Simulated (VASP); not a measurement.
# Cr (Im-3m) in VASP: single point with BLYP

Aim: the single point of Cr with BLYP.

Program: VASP 6.6.1. These are calculated values, not measurements. Logs are shortened: lines on timing, memory, paths and dates and some standing lists are left out, and cuts for length are marked.

### Step 1. The cell of the first run

The structure is cubic, space group Im-3m (No. 229). The conventional cell has a = 2.902 Å, b = 2.902 Å, c = 2.902 Å, α = 90.00°, β = 90.00°, γ = 90.00°. Cr (site symmetry m-3m) has 14 Cr at 2.51 to 2.90 Å within 3.3 Å.

### Step 2. Single point, BLYP, collinear spin, antiferromagnetic start

Contents of INCAR:

```
PREC = Accurate ; ENCUT = 500
EDIFF = 1E-6 ; ISMEAR = -1
SIGMA = 0.1 ; LREAL = F
LASPH = T ; NELM = 200
ALGO = Normal ; ISIF = 2
LWAVE = F ; LCHARG = T
ISPIN = 2 ; MAGMOM = 1.164 -1.164
LORBIT = 11 ; LMAXMIX = 4
GGA = B5 ; ALDAX = 1.0
AGGAX = 1.0 ; AGGAC = 1.0
ALDAC = 0.0 ; LELF = T
LVHAR = T ; NBANDS = 23
GGA_COMPAT = F
```

Contents of KPOINTS:

```
regular mesh
0
Gamma
  6 6 6
```

Contents of POSCAR:

```
Cr
1.0
    2.9020902364      0.0000000000      0.0000000000
    0.0000000000      2.9020902364      0.0000000000
    0.0000000000      0.0000000000      2.9020902364
Cr
2
Direct
    0.0000000000      0.0000000000      0.0000000000
    0.5000000000      0.5000000000      0.5000000000
```

Potentials or basis: VASP PAW PBE potentials, release 64 (Cr_pv).

The run is started by

```bash
> cat potpaw_PBE.64/Cr_pv/POTCAR > POTCAR
> mpirun -np 1 vasp_std > vasp.out
```

OUTCAR:

```text
PREC = Accurate
   ENCUT = 500
   EDIFF = 1E-6
   ISMEAR = -1
   LREAL = F
   LASPH = T
   NELM = 200
   ISIF = 2
   ISPIN = 2
   LORBIT = 11
   GGA = B5

 ion  position               nearest neighbor table
   1  0.000  0.000  0.000-   2 2.51   2 2.51   2 2.51   2 2.51   2 2.51   2 2.51   2 2.51   2 2.51

   2  0.500  0.500  0.500-   1 2.51   1 2.51   1 2.51   1 2.51   1 2.51   1 2.51   1 2.51   1 2.51

  LATTYP: Found a simple cubic cell.
 ALAT       =     2.9020902364

  Lattice vectors:

 A1 = (   2.9020902364,   0.0000000000,   0.0000000000)
 A2 = (   0.0000000000,   2.9020902364,   0.0000000000)
 A3 = (   0.0000000000,   0.0000000000,   2.9020902364)

Analysis of symmetry for initial positions (statically):
=====================================================================
 Subroutine PRICEL returns following result:

  LATTYP: Found a body centered cubic cell.
 ALAT       =     2.9020902364
[... 12 lines left out ...]
 Subroutine GETGRP returns: Found 48 space group operations
 (whereof 48 operations were pure point group operations)
 out of a pool of 48 trial point group operations.

The static configuration has the point symmetry O_h .

Analysis of symmetry for dynamics (positions and initial velocities):
=====================================================================
 Subroutine PRICEL returns following result:

  LATTYP: Found a body centered cubic cell.
 ALAT       =     2.9020902364
[... 12 lines left out ...]
 Subroutine GETGRP returns: Found 48 space group operations
 (whereof 48 operations were pure point group operations)
 out of a pool of 48 trial point group operations.

The dynamic configuration has the point symmetry O_h .

Analysis of structural, dynamic, and magnetic symmetry:
=====================================================================
 Subroutine PRICEL returns following result:

  LATTYP: Found a body centered cubic cell.
 ALAT       =     2.9020902364
[... 12 lines left out ...]
 Subroutine GETGRP returns: Found 48 space group operations
 (whereof 48 operations were pure point group operations)
 out of a pool of 48 trial point group operations.

The overall configuration has the point symmetry O_h .

 Subroutine INISYM returns: Found 48 space group operations
 (whereof 48 operations are pure point group operations),
 and found     2 'primitive' translations

----------------------------------------------------------------------------------------

[... 106 lines left out ...]
  volume/ion in A,a.u.               =      12.22        82.47
  Fermi-wavevector in a.u.,A,eV,Ry     =   1.627175  3.074915 36.024136  2.647699
  Thomas-Fermi vector in A             =   2.720014
   LORBIT       =     11    0 simple, 1 ext, 2 COOP (PROOUT), +10 PAW based schemes
   GGA     = B5    functional components
   LHFCALC =     F    Hartree Fock is set to
   AEXX    =    0.0000 exact exchange contribution
   IVDW    =     0    specifies the selected vdW correction
   LEPSILON=     F    determine dielectric tensor
   LRPA    =     F    only Hartree local field effects (RPA)
 spin polarized calculation
  energy-cutoff  :      500.00
  volume of cell :       24.44
 maximum number of plane-waves:       632
 NGX is ok and might be reduce to    24

 number of electron      23.9999993 magnetization       0.0000000

 number of electron      23.9999993 magnetization      -0.0000000

 Free energy of the ion-electron system (eV)
  ---------------------------------------------------
  ext. energy  EPLUGINS =         0.00000000
  ---------------------------------------------------
  free energy    TOTEN  =       -16.69735790 eV

  energy without entropy =      -16.66429810  energy(sigma->0) =      -16.68082800

 E-fermi :  10.6773     XC(G=0): -12.7664

 val. band max:       10.6584144402   @ k =   0.5000   0.5000   0.1667
 cond. band min:      10.7382052696   @ k =   0.5000   0.0000   0.0000
 fundamental gap:      0.0797908295
 Fermi energy:        10.6772785946

 spin component 1

 k-point     1 :       0.0000    0.0000    0.0000
  band No.  band energies     occupation
      1     -32.7908      1.00000
      2     -32.7908      1.00000
      3     -32.7908      1.00000
      4     -31.5029      1.00000
      5     -31.5029      1.00000
      6     -31.5029      1.00000
[... 509 lines left out ...]
     22      20.7487      0.00000
     23      20.7487      0.00000
 Fermi energy:        10.6772785946

 spin component 2

 k-point     1 :       0.0000    0.0000    0.0000
  band No.  band energies     occupation
      1     -32.7908      1.00000
      2     -32.7908      1.00000
      3     -32.7908      1.00000
      4     -31.5029      1.00000
      5     -31.5029      1.00000
      6     -31.5029      1.00000
[... 509 lines left out ...]
     22      20.7487      0.00000
     23      20.7487      0.00000

------------------------ aborting loop because EDIFF is reached ----------------------------------------

  FORCE on cell =-STRESS in cart. coord.  units (eV):
  Direction    XX          YY          ZZ          XY          YZ          ZX
  --------------------------------------------------------------------------------------
  -------------------------------------------------------------------------------------
  Total       -0.0419026     -0.0419026     -0.0419026      0.0000000      0.0000000      0.0000000
  in kB       -2.7467459     -2.7467459     -2.7467459      0.0000000      0.0000000      0.0000000
  external PRESSURE =      -2.7467459 kB  Pullay stress =       0.0000000 kB

 VOLUME and BASIS-vectors are now :
 -----------------------------------------------------------------------------
  energy-cutoff  :      500.00
  volume of cell :       24.44
      direct lattice vectors                 reciprocal lattice vectors
     2.902090236  0.000000000  0.000000000     0.344579223  0.000000000  0.000000000
     0.000000000  2.902090236  0.000000000     0.000000000  0.344579223  0.000000000
     0.000000000  0.000000000  2.902090236     0.000000000  0.000000000  0.344579223

 POSITION                                       TOTAL-FORCE (eV/Angst)
 -----------------------------------------------------------------------------------
      0.00000      0.00000      0.00000        -0.000000     -0.000000     -0.000000
      1.45105      1.45105      1.45105         0.000000      0.000000      0.000000
 -----------------------------------------------------------------------------------
    total drift:                                0.000000      0.000000     -0.000000

  FREE ENERGIE OF THE ION-ELECTRON SYSTEM (eV)
  ---------------------------------------------------
  free  energy   TOTEN  =       -16.6973578992 eV

  energy  without entropy=      -16.6642981003  energy(sigma->0) =      -16.68082800

 total charge

# of ion       s       p       d       tot
------------------------------------------
    1        0.390   6.362   4.211  10.962
    2        0.390   6.362   4.211  10.962
--------------------------------------------------
tot          0.779  12.723   8.422  21.924

 magnetization (x)

# of ion       s       p       d       tot
------------------------------------------
    1        0.013   0.007   1.159   1.179
    2       -0.013  -0.007  -1.159  -1.179
--------------------------------------------------
tot          0.000   0.000   0.000   0.000
```

OSZICAR:

```text
N       E                     dE             d eps       ncg     rms          rms(c)
DAV:   1     0.243213919961E+03    0.24321E+03   -0.12874E+04  1840   0.123E+03
DAV:   2    -0.113087980045E+02   -0.25452E+03   -0.24521E+03  1868   0.374E+02
DAV:   3    -0.193890412929E+02   -0.80802E+01   -0.80259E+01  2225   0.786E+01
DAV:   4    -0.194622665636E+02   -0.73225E-01   -0.73099E-01  2135   0.738E+00
DAV:   5    -0.194633215625E+02   -0.10550E-02   -0.10521E-02  2044   0.836E-01    0.164E+01
DAV:   6    -0.166988707905E+02    0.27645E+01   -0.90449E+00  1931   0.351E+01    0.428E+00
DAV:   7    -0.166954616018E+02    0.34092E-02   -0.21710E-01  1924   0.525E+00    0.236E+00
DAV:   8    -0.166922433299E+02    0.32183E-02   -0.13075E-02  1980   0.849E-01    0.105E+00
DAV:   9    -0.166911040168E+02    0.11393E-02   -0.43369E-02  2042   0.117E+00    0.422E-01
DAV:  10    -0.166922296179E+02   -0.11256E-02   -0.26022E-03  2064   0.337E-01    0.333E-01
DAV:  11    -0.166946433860E+02   -0.24138E-02   -0.20204E-02  2211   0.678E-01    0.284E-01
DAV:  12    -0.166971237631E+02   -0.24804E-02   -0.72978E-02  2213   0.133E+00    0.999E-02
DAV:  13    -0.166973170411E+02   -0.19328E-03   -0.15446E-03  1903   0.250E-01    0.612E-02
DAV:  14    -0.166973527844E+02   -0.35743E-04   -0.27823E-04  2050   0.656E-02    0.198E-02
DAV:  15    -0.166973578773E+02   -0.50929E-05   -0.18962E-04  2256   0.616E-02    0.460E-03
DAV:  16    -0.166973578992E+02   -0.21858E-07   -0.44562E-06  1879   0.190E-02
   1 F= -.16697358E+02 E0= -.16680828E+02  d E =-.330598E-01  mag=     0.0000
```

stdout:

```text
POSCAR found type information on POSCAR Cr
 POSCAR found :  1 types and       2 ions
 scaLAPACK will be used
 -----------------------------------------------------------------------------
|                                                                             |
|                                                                             |
|     You enforced a specific xc type in the INCAR file but a different       |
|     I HOPE YOU KNOW WHAT YOU ARE DOING!                                     |
|                                                                             |
 -----------------------------------------------------------------------------

 LDA part: xc-table for (Slater(with rela. corr.)+VWN5), standard interpolation
 POSCAR, INCAR and KPOINTS ok, starting setup
 FFT: planning ... GRIDC
 FFT: planning ... GRID_SOFT
 FFT: planning ... GRID
 WAVECAR not read
 entering main loop
```

Run time: 40 s. Hardware: 1 thread of Intel Xeon 8481C, shared host; peak memory 0.15 GiB.

What came out:

* Free energy: -16.6974 eV
* Pressure: -0.3 GPa
* Band gap on the k mesh: zero (filled and empty bands overlap)
* Net moment: 0.00 μB per cell
* Site moments: Cr +1.18, -1.18 μB
* Valence electrons inside the program's atomic spheres: Cr 10.96

Caveat: the k points lie up to 0.36 Å⁻¹ apart, too coarse for converged energies and pressures of a metal; an empty level that is flat over the whole mesh can mark a ghost state of the potentials, or a narrow d or f band; the antiferromagnetic order is the one typed at the start, and another may lie lower; the PAW data sets were made with another functional, which shifts forces and pressure a little.

The gap in the log of VASP goes by the Fermi energy; the results here count the filled bands.